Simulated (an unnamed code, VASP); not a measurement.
## LuSe in VASP and in the unnamed code

```
Lu Se
1.0
     0.00000    2.78800    2.78800
     2.78800    0.00000    2.78800
     2.78800    2.78800    0.00000
Lu Se
1 1
Direct
  0.00000 0.00000 0.00000
  0.50000 0.50000 0.50000
```

Alike in both runs: task relaxation of cell and atoms; functional PBEsol; k mesh 14 × 14 × 14; occupations gaussian, width 0.1 eV; no spin polarisation.

```csv
,VASP,unnamed code
version,VASP 6.6.1,unnamed code
potentials or method,"VASP PAW PBE potentials, release 64 (Lu, Se)","scalar-relativistic, plane waves, PAW"
plane-wave cutoff (eV),600,420
valence electrons in the cell,31,41
```

|  | VASP | unnamed code | unnamed code less VASP |
| --- | --- | --- | --- |
| gap on the k mesh at the Fermi level, each at its own relaxed structure (eV) | none | none | - |
| relaxed volume (Å³/atom) | 21.50 | 21.40 | -0.102 |
| relaxed length of the cell vector where the two differ most in proportion (Å) | 3.932 | 3.926 | -0.0062 |

VASP's potentials were made for PBE, not for PBEsol. A gap of «none» marks a metal or a gap that the smearing closes. VASP's potentials hold 31 valence electrons a cell and the unnamed code's 41, so a difference there can come from the potentials and not from the codes.

Spin-orbit coupling is off throughout.

Cost of the runs:

|  | VASP | unnamed code |
| --- | --- | --- |
| wall time | not given | 56 s |
| run on | 1 core | 1 thread |
| processor | Intel Xeon Platinum 8259CL (Skylake/Cascade Lake) | not recorded |
| launch command | `mpirun -np 1 vasp_std > vasp.out` | `dft run input.yaml --threads 1 --pin off --max-ram 2560MiB --backend cpu --events-out ev --progress --plain --runs-dir out` |

Each time is that of a single run on a host shared with other jobs, which can slow it. The unnamed code's time covers its whole relaxation, of 4 steps. The unnamed code was a development build. These times show the scale of the cost.
